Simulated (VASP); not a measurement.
A run of VASP 6.6.1 is set up as follows.

The input INCAR:

```
  ALGO = Normal
  EDIFF = 1E-6
  ENCUT = 500
  GGA = PE
  GGA_COMPAT = F
  ISIF = 2
  ISMEAR = 0
  ISPIN = 2
  LASPH = T
  LCHARG = F
  LDAU = T
  LDAUJ = 0 0
  LDAUL = 3 -1
  LDAUPRINT = 1
  LDAUTYPE = 2
  LDAUU = 4 0
  LMAXMIX = 6
  LORBIT = 11
  LREAL = F
  LWAVE = F
  MAGMOM = 7.57 -0.28 -0.28
  NBANDS = 26
  NELM = 200
  PREC = Accurate
  SIGMA = 0.05
```

File KPOINTS:

```
k-points
0
Gamma
  6 6 4
```

The input POSCAR:

```
CmTe2
1.0
    4.3192633002      0.0000000000      0.0000000000
   -2.1596316501      3.7405917436      0.0000000000
    0.0000000000      0.0000000000      9.2382359170
Cm Te
1 2
Direct
    0.0000000000      0.0000000000      0.0000000000
    0.3333333333      0.6666666667      0.2029834166
    0.6666666667      0.3333333333      0.7970165834
```

Potentials or basis: VASP PAW PBE potentials, release 64 (Cm, Te).

Launch:

```sh
$ cat potpaw_PBE.64/Cm/POTCAR potpaw_PBE.64/Te/POTCAR > POTCAR
$ mpirun -np 1 vasp_std > vasp.out
```

Estimate the pressure.

-0.1 GPa.

Predict the net moment.

6.37 μB per cell.

Predict the largest force.

0.012 eV/Å.

What does it give for the site moments?

Cm +6.88; Te -0.22 μB.

Eigenvalues of the final occupation matrices:
| site | spin | trace | eigenvalues |
| --- | --- | --- | --- |
| site 1 f | 1 | 6.92 | 0.99 0.99 0.99 0.99 0.99 0.99 0.99 |
| site 1 f | 2 | 0.07 | 0.00 0.01 0.01 0.01 0.02 0.02 0.02 |

Caveat: the magnetic or orbital state may not be the lowest; spin-orbit coupling is left out, which moves the levels of the heavy elements; this functional lacks dispersion, which binds layers or chains, so the pressure and a relaxed spacing across them are unreliable; the U is typed as a test and isn't derived for this compound.

Run time: the PBE+U single point behind this (3 atoms in its input) took 14 min of wall time on one MPI rank of Intel Xeon 8259CL. The host was shared, so the time is rough.
